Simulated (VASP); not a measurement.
Here is a VASP 6.6.1 calculation.

INCAR

```
PREC = Accurate ; ENCUT = 520
EDIFF = 1E-6 ; ISMEAR = 0
SIGMA = 0.1 ; LREAL = F
LASPH = T ; NELM = 60
ALGO = Normal ; ISIF = 2
LWAVE = F ; LCHARG = F
GGA = PE ; NBANDS = 25
```

File KPOINTS:

```
regular mesh
0
Gamma
  4 4 2
```

The input POSCAR:

```
ScAl2P3
1.0
    3.6799219895      0.0000000000      0.0000000000
    0.0000000000      3.6799219895      0.0000000000
    0.0000000000      0.0000000000      8.4322602619
Sc Al P
1 2 3
Direct
    0.0000000000      0.0000000000      0.8495298045
    0.0000000000      0.0000000000      0.2791891239
    0.5000000000      0.5000000000      0.6158494495
    0.0000000000      0.0000000000      0.5487322608
    0.0000000000      0.5000000000      0.0845850507
    0.5000000000      0.0000000000      0.0845850507
```

Potentials or basis: VASP PAW PBE potentials, release 64 (Sc_sv, Al, P).

Launch:

```console
$ cat potpaw_PBE.64/Sc_sv/POTCAR potpaw_PBE.64/Al/POTCAR potpaw_PBE.64/P/POTCAR > POTCAR
$ mpirun -np 1 vasp_std > vasp.out
```

Problem. What does it give for the largest force?

Solution. 0.026 eV/Å.

Problem. What does it give for the pressure?

Solution. 0.0 GPa.

Problem. Estimate the band gap on the k mesh.

Solution. Zero (bands 16 and 17 overlap by 0.63 eV).

Forces on the atoms (eV/Å):
```
Sc   0.000  0.000 -0.026
Al   0.000  0.000 -0.016
Al   0.000  0.000 -0.010
P    0.000  0.000  0.010
P    0.000  0.000  0.021
P    0.000  0.000  0.021
```

Caveat: the k points lie up to 0.43 Å⁻¹ apart, too coarse for converged energies and pressures of a metal.

Run time: the PBE single point behind this (6 atoms in its input) took 26 s of wall time on one MPI rank of Intel Xeon Platinum 8375C (Ice Lake). The host was shared with other jobs.
